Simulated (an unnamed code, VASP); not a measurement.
One calculation of AlIn2Sb2As, two programs

File INCAR:

```
SYSTEM = AlIn2Sb2As
ALGO = Normal ; EDIFF = 1E-7
EDIFFG = -0.04 ; ENCUT = 600
GGA = PE ; IBRION = 2
ISIF = 3 ; ISMEAR = 0
LASPH = .TRUE. ; LCHARG = .FALSE.
LREAL = .FALSE. ; LWAVE = .FALSE.
NELM = 80 ; NSW = 90
PREC = Accurate ; SIGMA = 0.1
```

The input KPOINTS:

```
k-points
0
G
  6 6 2
  0 0 0
```

The input POSCAR:

```
AlIn2Sb2As
1.0
    4.3194378000      0.0000000000      0.0000000000
   -2.1597189000      3.7407428700      0.0000000000
    0.0000000000      0.0000000000     10.1552252000
Al In Sb As
1 2 2 1
Direct
    0.0000000000      0.0000000000      0.0000000000
    0.3333333300      0.6666666700      0.0000000000
    0.6666666700      0.3333333300      0.0000000000
    0.0000000000      0.0000000000      0.7465572300
    0.0000000000      0.0000000000      0.2534427700
    0.0000000000      0.0000000000      0.5000000000
```

Input for the unnamed code:

```yaml
crystal:
  lattice:
    - [4.3194378, 0.0, 0.0]
    - [-2.1597189, 3.74074287, 0.0]
    - [0.0, 0.0, 10.1552252]
  atoms:
    - { symbol: Al, position: [0.0, 0.0, 0.0] }
    - { symbol: In, position: [0.33333333, 0.66666667, 0.0] }
    - { symbol: In, position: [0.66666667, 0.33333333, 0.0] }
    - { symbol: Sb, position: [0.0, 0.0, 0.74655723] }
    - { symbol: Sb, position: [0.0, 0.0, 0.25344277] }
    - { symbol: As, position: [0.0, 0.0, 0.5] }
basis:
  ecutwfc: 420
kpoints:
  mp_grid: { grid: [6, 6, 2] }
hamiltonian:
  xc: pbe
scf:
  occupations: { method: gaussian, width: 0.1 }
  lower_state_search: "off"
output:
  forces: true
  stress: true
  eigenvalues: true
relax:
  adjacent_minimum: "off"
  f_tol: 0.04
  max_steps: 70
  cell: { stress_tol: 0.4 }
```

Alike in both runs: task relaxation of cell and atoms; functional PBE; k mesh 6 × 6 × 2; occupations gaussian, width 0.1 eV; no spin polarisation.

```csv
,VASP,unnamed code
version,VASP 6.6.1,unnamed code
potentials or method,"VASP PAW PBE potentials, release 64 (Al, In_d, Sb, As), cutoff 600 eV","scalar-relativistic, plane waves, PAW"
valence electrons in the cell,44,74
```

```tsv
	VASP	unnamed code	unnamed code less VASP
gap on the k mesh at the Fermi level, each at its own relaxed structure (eV)	none	none	-
relaxed volume (Å³/atom)	41.57	41.20	-0.375
relaxed cell length with the largest relative difference (Å)	5.233	5.212	-0.0205
```

A gap of «none» marks a metal or a gap that the smearing closes. VASP's potentials hold 44 valence electrons a cell and the unnamed code's 74, so a difference there can come from the potentials and not from the codes.

Spin-orbit coupling is off throughout. Noted on VASP's run: the volume moved by over 15 %.

Run times:

|  | unnamed code | VASP |
| --- | --- | --- |
| wall time | 66 s | not given |
| run on | 1 thread | 1 core |
| processor | Arm Neoverse V2 | Intel Xeon 6975P-C |
| launch command | `dft run input.yaml --threads 1 --pin off --max-ram 2560MiB --backend cpu --events-out ev --progress --plain --runs-dir out` | `mpirun -np 1 vasp_std > vasp.out` |

Each run was timed once on a shared host, so it is rough. The unnamed code's time covers its whole relaxation, of 9 steps. The unnamed code was a development build. These times show the scale of the cost.
